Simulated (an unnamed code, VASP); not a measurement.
**Ca in VASP and in the unnamed code**

The input POSCAR:

```
Ca
1.0
   -2.2064000000      2.2064000000      2.2736000000
    2.2064000000     -2.2064000000      2.2736000000
    2.2064000000      2.2064000000     -2.2736000000
Ca
1
Direct
    0.0000000000      0.0000000000      0.0000000000
```

Contents of INCAR.step1:

```
PREC = Accurate
ENCUT = 520
ISMEAR = 0
SIGMA = 0.15
LREAL = False
LASPH = True
NELM = 80
NBANDS = 11
GGA = PE
ALGO = Normal
EDIFF = 1E-4
LWAVE = True
LCHARG = False
```

File INCAR.step2:

```
PREC = Accurate
ENCUT = 520
EDIFF = 1E-6
ISMEAR = 0
SIGMA = 0.15
LREAL = False
LASPH = True
NELM = 80
ALGO = Normal
ISIF = 2
LWAVE = False
LCHARG = False
METAGGA = R2SCAN
LMIXTAU = True
NBANDS = 11
ISTART = 1
```

KPOINTS

```
regular mesh
0
Gamma
  16 16 16
```

Input for the unnamed code:

```yaml
crystal:
  lattice:
    - [-2.2064, 2.2064, 2.2736]
    - [2.2064, -2.2064, 2.2736]
    - [2.2064, 2.2064, -2.2736]
  atoms:
    - { symbol: Ca, position: [0.0, 0.0, 0.0] }
basis:
  ecutwfc: 500
kpoints:
  mp_grid: { grid: [16, 16, 16] }
hamiltonian:
  xc: r2scan
scf:
  occupations: { method: gaussian, width: 0.15 }
output:
  forces: true
  stress: true
  eigenvalues: true
  write_density: true
  write_potential: true
  elf: true
  volumetric_format: npy
```

Change from the starting cell: strain -0.015 along x and y, +0.015 along z, atoms carried along.

Alike in both runs: task single point; functional r2SCAN; k mesh 16 × 16 × 16; occupations gaussian, width 0.15 eV; no spin polarisation.

```csv
,VASP,unnamed code
version,VASP 6.6.1,unnamed code
potentials or method,"VASP PAW PBE potentials, release 64 (Ca_sv)","scalar-relativistic, plane waves, PAW"
plane-wave cutoff (eV),520,500
valence electrons in the cell,10,10
```

|  | VASP | unnamed code | unnamed code less VASP |
| --- | --- | --- | --- |
| gap on the k mesh at the Fermi level (eV) | none | none | - |
| pressure (GPa) | -0.3 | -0.4 | -0.05 |

VASP's potentials were made for PBE, not for r2SCAN. A gap of «none» marks a metal or a gap that the smearing closes. The functional is the same, so the differences come from potentials, cutoffs and numerics.

Cost of the runs:

|  | VASP | unnamed code |
| --- | --- | --- |
| wall time | not given | 22 s |
| run on | 1 core | 1 thread |
| processor | AMD EPYC 7R43 (Zen 3) | Arm Neoverse V1 |
| launch command | `mpirun -np 1 vasp_std > vasp.out` | `dft run input.yaml --threads 1 --pin off --max-ram 2560MiB --backend cpu --events-out ev --progress --plain --runs-dir out` |

Each time is that of a single run on a shared host, so it is rough. A run may also have computed things that aren't shown. The unnamed code was a development build. These times show the scale of the cost.
